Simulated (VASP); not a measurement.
# NiCl3 (P6_3/mcm) in VASP: settings compared

The runs below take NiCl3 through single point, with LDA, PBEsol.

All numbers are computed with VASP 6.6.1; they aren't measurements. Logs are shortened: lines on timing, memory, paths and dates and some standing lists are left out, and cuts for length are marked.

## 1. The cell of the first run

Symmetry: P6_3/mcm, No. 193, hexagonal system. Conventional cell: a = 5.690 Å, b = 5.690 Å, c = 5.471 Å, α = 90.00°, β = 90.00°, γ = 120.00°. Within 3.1 Å of Cl (site symmetry m2m) lie 2 Ni at 2.24 Å and 2 Cl at 3.06 Å. Ni (site symmetry -3m) has 6 Cl at 2.24 Å and 2 Ni at 2.74 Å within 3.0 Å.

## 2. Single point, LDA

The input, INCAR:

```
  PREC = Accurate
  ENCUT = 520
  EDIFF = 1E-6
  ISMEAR = -1
  SIGMA = 0.1
  LREAL = F
  LASPH = T
  NELM = 100
  ALGO = Normal
  ISIF = 2
  LWAVE = F
  LCHARG = F
  NBANDS = 41
```

The input, KPOINTS:

```
Automatic mesh
0
Gamma
  4 4 3
```

The input, POSCAR:

```
NiCl3
1.0
    2.8449512597      4.9276001269      0.0000000000
   -2.8449512597      4.9276001269      0.0000000000
    0.0000000000      0.0000000000      5.4711378991
Cl Ni
6 2
Direct
    0.3109922416      0.6890077584      0.2500000000
    0.3109922416      0.0000000000      0.7500000000
    0.0000000000      0.3109922416      0.2500000000
    0.6890077584      0.3109922416      0.7500000000
    0.6890077584      0.0000000000      0.2500000000
    0.0000000000      0.6890077584      0.7500000000
    0.0000000000      0.0000000000      0.0000000000
    0.0000000000      0.0000000000      0.5000000000
```

Potentials or basis: VASP PAW LDA potentials, release 64 (Cl, Ni).

Command:

```sh
cat potpaw_LDA.64/Cl/POTCAR potpaw_LDA.64/Ni/POTCAR > POTCAR
mpirun -np 1 vasp_std > vasp.out
```

OUTCAR:

```text
PREC = Accurate
   ENCUT = 520
   EDIFF = 1E-6
   ISMEAR = -1
   LREAL = F
   LASPH = T
   NELM = 100
   ISIF = 2

 ion  position               nearest neighbor table
   1  0.311  0.689  0.250-   7 2.24   8 2.24
   2  0.311  0.000  0.750-   7 2.24   8 2.24
   3  0.000  0.311  0.250-   7 2.24   8 2.24
   4  0.689  0.311  0.750-   7 2.24   8 2.24
   5  0.689  0.000  0.250-   7 2.24   8 2.24
   6  0.000  0.689  0.750-   7 2.24   8 2.24
   7  0.000  0.000  0.000-   1 2.24   4 2.24   3 2.24   2 2.24   5 2.24   6 2.24   8 2.74   8 2.74

   8  0.000  0.000  0.500-   1 2.24   4 2.24   3 2.24   2 2.24   5 2.24   6 2.24   7 2.74   7 2.74

  LATTYP: Found a hexagonal cell.
 ALAT       =     5.6899025194
 C/A-ratio  =     0.9615521321

  Lattice vectors:

 A1 = (   2.8449512597,  -4.9276001269,   0.0000000000)
 A2 = (   2.8449512597,   4.9276001269,   0.0000000000)
 A3 = (   0.0000000000,   0.0000000000,   5.4711378991)

Analysis of symmetry for initial positions (statically):
=====================================================================
 Subroutine PRICEL returns:
 Original cell was already a primitive cell.

 Routine SETGRP: Setting up the symmetry group for a
 hexagonal supercell.

 Subroutine GETGRP returns: Found 24 space group operations
 (whereof 12 operations were pure point group operations)
 out of a pool of 24 trial point group operations.

The static configuration has the point symmetry D_3d.
 The point group associated with its full space group is D_6h.

Analysis of symmetry for dynamics (positions and initial velocities):
=====================================================================
 Subroutine PRICEL returns:
 Original cell was already a primitive cell.

 Routine SETGRP: Setting up the symmetry group for a
 hexagonal supercell.

 Subroutine GETGRP returns: Found 24 space group operations
 (whereof 12 operations were pure point group operations)
 out of a pool of 24 trial point group operations.

The dynamic configuration has the point symmetry D_3d.
 The point group associated with its full space group is D_6h.

 Subroutine INISYM returns: Found 24 space group operations
 (whereof 12 operations are pure point group operations),
 and found     1 'primitive' translations

----------------------------------------------------------------------------------------

                                     Primitive cell
[... 82 lines left out ...]
   LSORBIT =      F    spin-orbit coupling
   LASPH  =      T    aspherical Exc in radial PAW
   ENCUT  =  520.0 eV  38.22 Ry    6.18 a.u.  10.58 10.58 10.17*2*pi/ulx,y,z
   NELM   =    100;   NELMIN=  2; NELMDL= -5     # of ELM steps
   EDIFF  = 0.1E-05   stopping-criterion for ELM
   LREAL  =      F    real-space projection
[... 7 lines left out ...]
   TEBEG  =    0.0;   TEEND  =   0.0 temperature during run
   PSTRESS=    0.0 pullay stress
   NELECT =      62.0000    total number of electrons
   NUPDOWN=      -1.0000    fix difference up-down
   EMIN   =  10.00;   EMAX   =-10.00  energy-range for DOS
   EFERMI =   0.00;   METHOD = LEGACY
   ISMEAR =    -1;   SIGMA  =   0.10  broadening in eV -4-tet -1-fermi 0-gaus
   EFERMI_NEDOS =   21; number of points for ismear=-14 and -15
   IALGO  =     38    algorithm
   IMIX   =      4    mixing-type and parameters
     AMIX     =   0.40;   BMIX     =  1.00
     AMIX_MAG =   1.60;   BMIX_MAG =  1.00
  volume/ion in A,a.u.               =      19.17       129.40
  Fermi-wavevector in a.u.,A,eV,Ry     =   1.210411  2.287345 19.933814  1.465094
  Thomas-Fermi vector in A             =   2.345958
   LORBIT       =      0    0 simple, 1 ext, 2 COOP (PROOUT), +10 PAW based schemes
   GGA     = CA    functional components
   LHFCALC =     F    Hartree Fock is set to
   AEXX    =    0.0000 exact exchange contribution
   IVDW    =     0    specifies the selected vdW correction
   LEPSILON=     F    determine dielectric tensor
   LRPA    =     F    only Hartree local field effects (RPA)
 non-spin polarized calculation
  energy-cutoff  :      520.00
  volume of cell :      153.40
 maximum number of plane-waves:      4141
   NGX = 21   NGY = 21   NGZ = 21

 number of electron      61.9999973 magnetization

 Free energy of the ion-electron system (eV)
  ---------------------------------------------------
  ext. energy  EPLUGINS =         0.00000000
  ---------------------------------------------------
  free energy    TOTEN  =       -30.47871093 eV

  energy without entropy =      -30.19810582  energy(sigma->0) =      -30.33840837

 E-fermi :   3.2008     XC(G=0): -10.1099

 val. band max:        3.1798172628   @ k =   0.5000  -0.0000   0.3333
 cond. band min:       3.2176789891   @ k =   0.5000   0.2500   0.0000
 fundamental gap:      0.0378617263
 Fermi energy:         3.2008435311

 k-point     1 :       0.0000    0.0000    0.0000
  band No.  band energies     occupation
      1     -13.2011      2.00000
      2     -11.8666      2.00000
      3     -11.4840      2.00000
      4     -11.4840      2.00000
      5     -11.3794      2.00000
      6     -11.3794      2.00000
[... 341 lines left out ...]
     40      11.9088      0.00000
     41      12.0732      0.00000

------------------------ aborting loop because EDIFF is reached ----------------------------------------

  FORCE on cell =-STRESS in cart. coord.  units (eV):
  Direction    XX          YY          ZZ          XY          YZ          ZX
  --------------------------------------------------------------------------------------
  -------------------------------------------------------------------------------------
  Total       -0.0831353     -0.0831353     -0.1265274      0.0000000      0.0000000      0.0000000
  in kB       -0.8683167     -0.8683167     -1.3215307      0.0000000      0.0000000      0.0000000
  external PRESSURE =      -1.0193880 kB  Pullay stress =       0.0000000 kB

 VOLUME and BASIS-vectors are now :
 -----------------------------------------------------------------------------
  energy-cutoff  :      520.00
  volume of cell :      153.40
      direct lattice vectors                 reciprocal lattice vectors
     2.844951260  4.927600127  0.000000000     0.175749935  0.101469272  0.000000000
    -2.844951260  4.927600127  0.000000000    -0.175749935  0.101469272  0.000000000
     0.000000000  0.000000000  5.471137899     0.000000000  0.000000000  0.182777334

 POSITION                                       TOTAL-FORCE (eV/Angst)
 -----------------------------------------------------------------------------------
     -1.07544      4.92760      1.36778        -0.004635      0.000000      0.000000
      0.88476      1.53245      4.10335        -0.002317     -0.004014      0.000000
     -0.88476      1.53245      1.36778         0.002317     -0.004014      0.000000
      1.07544      4.92760      4.10335         0.004635      0.000000     -0.000000
      1.96019      3.39515      1.36778         0.002317      0.004014      0.000000
     -1.96019      3.39515      4.10335        -0.002317      0.004014     -0.000000
      0.00000      0.00000      0.00000         0.000000      0.000000      0.000000
      0.00000      0.00000      2.73557         0.000000      0.000000      0.000000
 -----------------------------------------------------------------------------------
    total drift:                               -0.000000      0.000000      0.000000

  FREE ENERGIE OF THE ION-ELECTRON SYSTEM (eV)
  ---------------------------------------------------
  free  energy   TOTEN  =       -30.4787109277 eV

  energy  without entropy=      -30.1981058197  energy(sigma->0) =      -30.33840837
```

OSZICAR:

```text
N       E                     dE             d eps       ncg     rms          rms(c)
DAV:   1     0.593100075826E+03    0.59310E+03   -0.27017E+04   656   0.150E+03
DAV:   2     0.473673201345E+02   -0.54573E+03   -0.50867E+03   724   0.363E+02
DAV:   3    -0.331825347896E+02   -0.80550E+02   -0.77901E+02   776   0.153E+02
DAV:   4    -0.362595292985E+02   -0.30770E+01   -0.30497E+01   800   0.328E+01
DAV:   5    -0.363818406947E+02   -0.12231E+00   -0.12223E+00   976   0.647E+00    0.258E+01
DAV:   6    -0.447330663871E+02   -0.83512E+01   -0.72150E+01   830   0.133E+02    0.479E+01
DAV:   7    -0.305604971608E+02    0.14173E+02   -0.23086E+01   860   0.898E+01    0.105E+01
DAV:   8    -0.305280958224E+02    0.32401E-01   -0.66676E+00  1024   0.305E+01    0.545E+00
DAV:   9    -0.304905779688E+02    0.37518E-01   -0.93652E-01  1014   0.139E+01    0.194E+00
DAV:  10    -0.304855699769E+02    0.50080E-02   -0.57468E-02   928   0.206E+00    0.158E+00
DAV:  11    -0.304845354521E+02    0.10345E-02   -0.18978E-03   846   0.255E-01    0.143E+00
DAV:  12    -0.304792336138E+02    0.53018E-02   -0.26429E-02   960   0.181E+00    0.445E-01
DAV:  13    -0.304787747522E+02    0.45886E-03   -0.17013E-03   792   0.243E-01    0.263E-01
DAV:  14    -0.304787531937E+02    0.21558E-04   -0.24713E-04   816   0.821E-02    0.142E-01
DAV:  15    -0.304787180288E+02    0.35165E-04   -0.10235E-04   872   0.510E-02    0.834E-02
DAV:  16    -0.304787105501E+02    0.74787E-05   -0.44328E-05  1048   0.785E-02    0.962E-03
DAV:  17    -0.304787109277E+02   -0.37761E-06   -0.63445E-06   832   0.229E-02
   1 F= -.30478711E+02 E0= -.30338408E+02  d E =-.280605E+00
```

stdout:

```text
POSCAR found type information on POSCAR ClNi
 POSCAR found :  2 types and       8 ions
 scaLAPACK will be used
 LDA part: xc-table for (Slater(with rela. corr.)+CA(PZ))
 , standard interpolation
 POSCAR, INCAR and KPOINTS ok, starting setup
 FFT: planning ... GRIDC
 FFT: planning ... GRID_SOFT
 FFT: planning ... GRID
 WAVECAR not read
 entering main loop
```

It took 86 s on 1 thread of Intel Xeon Platinum 8175M at 2.50GHz (Skylake/Cascade Lake), shared host; peak memory 0.22 GiB.

What came out:

```
Free energy            : -30.4787 eV
Pressure               : -0.1 GPa
Largest force          : 0.005 eV/Å
Band gap on the k mesh : zero (bands 31 and 32 overlap by 0.48 eV)
```

Forces on the atoms (eV/Å):
```
Cl  -0.005  0.000  0.000
Cl  -0.002 -0.004  0.000
Cl   0.002 -0.004  0.000
Cl   0.005  0.000  0.000
Cl   0.002  0.004  0.000
Cl  -0.002  0.004  0.000
Ni   0.000  0.000  0.000
Ni   0.000  0.000  0.000
```

Caveat: the k points lie up to 0.38 Å⁻¹ apart; the run has no spin polarisation; semilocal functionals often make such compounds metallic where correlation or magnetic order opens a gap, which also shifts bond lengths.

## 3. Single point, PBEsol

This run uses another cell than the first one, of 22.05 Å³/atom.

The input, INCAR:

```
SYSTEM = NiCl3
PREC = Accurate ; ENCUT = 520
EDIFF = 1E-6 ; ISMEAR = -1
SIGMA = 0.1 ; LREAL = .FALSE.
LASPH = .TRUE. ; NELM = 60
ALGO = Normal ; ISIF = 2
LWAVE = .FALSE. ; LCHARG = .TRUE.
GGA = PS ; LELF = .TRUE.
LVHAR = .TRUE. ; NBANDS = 41
```

The input, KPOINTS:

```
regular mesh
0
G
  4 4 3
  0 0 0
```

The input, POSCAR:

```
NiCl3
1.0
    3.0198639019      5.2305577100      0.0000000000
   -3.0198639019      5.2305577100      0.0000000000
    0.0000000000      0.0000000000      5.5843050248
Cl Ni
6 2
Direct
    0.2938062053      0.7061937947      0.2500000000
    0.2938062053      0.0000000000      0.7500000000
    0.0000000000      0.2938062053      0.2500000000
    0.7061937947      0.2938062053      0.7500000000
    0.7061937947      0.0000000000      0.2500000000
    0.0000000000      0.7061937947      0.7500000000
    0.0000000000      0.0000000000      0.0000000000
    0.0000000000      0.0000000000      0.5000000000
```

Potentials or basis: VASP PAW PBE potentials, release 64 (Cl, Ni).

Command:

```sh
cat potpaw_PBE.64/Cl/POTCAR potpaw_PBE.64/Ni/POTCAR > POTCAR
mpirun -np 1 vasp_std > vasp.out
```

Run time: 1.7 min. Hardware: 1 thread of Intel Xeon Platinum 8175M at 2.50GHz (Skylake/Cascade Lake), shared host; peak memory 0.3 GiB.

The run converged. Its results:

* Free energy: -27.9029 eV
* Pressure: 0.0 GPa
* Band gap on the k mesh: zero (bands 31 and 32 overlap by 0.29 eV)

Forces on the atoms (eV/Å):
```
Cl   0.002  0.000  0.000
Cl   0.001  0.002  0.000
Cl  -0.001  0.002  0.000
Cl  -0.002  0.000  0.000
Cl  -0.001 -0.002  0.000
Cl   0.001 -0.002  0.000
Ni   0.000  0.000  0.000
Ni   0.000  0.000  0.000
```

Levels at points of the mesh, in eV from the Fermi level:
```csv
k point,band 27,band 28,band 29,band 30,band 31,band 32,band 33,band 34,band 35,band 36
"(0.00, 0.00, 0.00)",-1.39,-1.39,-0.98,-0.98,-0.13,-0.13,0.41,0.41,5.41,5.70
"(0.50, 0.00, 0.00)",-1.39,-1.26,-1.08,-0.99,-0.05,0.22,0.42,0.60,6.58,7.64
```

Caveat: the k points lie up to 0.38 Å⁻¹ apart; the PAW data sets were made with another functional, which shifts forces and pressure a little; the run has no spin polarisation; semilocal functionals often make such compounds metallic where correlation or magnetic order opens a gap, which also shifts bond lengths.
